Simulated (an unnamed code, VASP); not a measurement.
Pb in VASP and in the unnamed code

```
CELL_PARAMETERS angstrom
0.01238 2.47502 2.47502
2.47502 0.01238 2.47502
2.48740 2.48740 0.00000
ATOMIC_POSITIONS crystal
Pb 0.00000 0.00000 0.00000
```

Alike in both runs: functional PBEsol; k mesh 8 × 8 × 8; occupations fermi-dirac, width 0.05 eV; no spin polarisation.

```csv
,VASP,unnamed code
version,VASP 6.6.1,unnamed code
potentials or method,"VASP PAW PBE potentials, release 64 (Pb_d)",unnamed-code PAW
plane-wave cutoff (eV),500,420
valence electrons in the cell,14,14
task,single point,band structure
```

The unnamed code gave:

* gap on the k mesh at the Fermi level (eV): none
* pressure (GPa): -0.3
* traceless stress, the component that is largest in VASP (GPa): -0.28

**Question.** Estimate VASP's values.

**Answer.** gap on the k mesh at the Fermi level (eV): none; pressure (GPa): -0.4; traceless stress, the component that is largest in VASP (GPa): -0.28.

VASP's potentials were made for PBE, not for PBEsol. A gap of «none» marks a metal or a gap that the smearing closes.

Neither program's run includes spin-orbit coupling.

Run times:

- unnamed code: 1.8 s of wall time on 2 threads of an Intel Xeon Platinum 8488C (Sapphire Rapids), started by `dft run input.yaml --threads 2 --pin off --max-ram 5632MiB --backend cpu --events-out ev --progress --plain --runs-dir out`.

Each run was timed once on a shared host, so it is rough. A time includes anything else that the run computed. The unnamed code was a development build. These times show the scale of the cost.
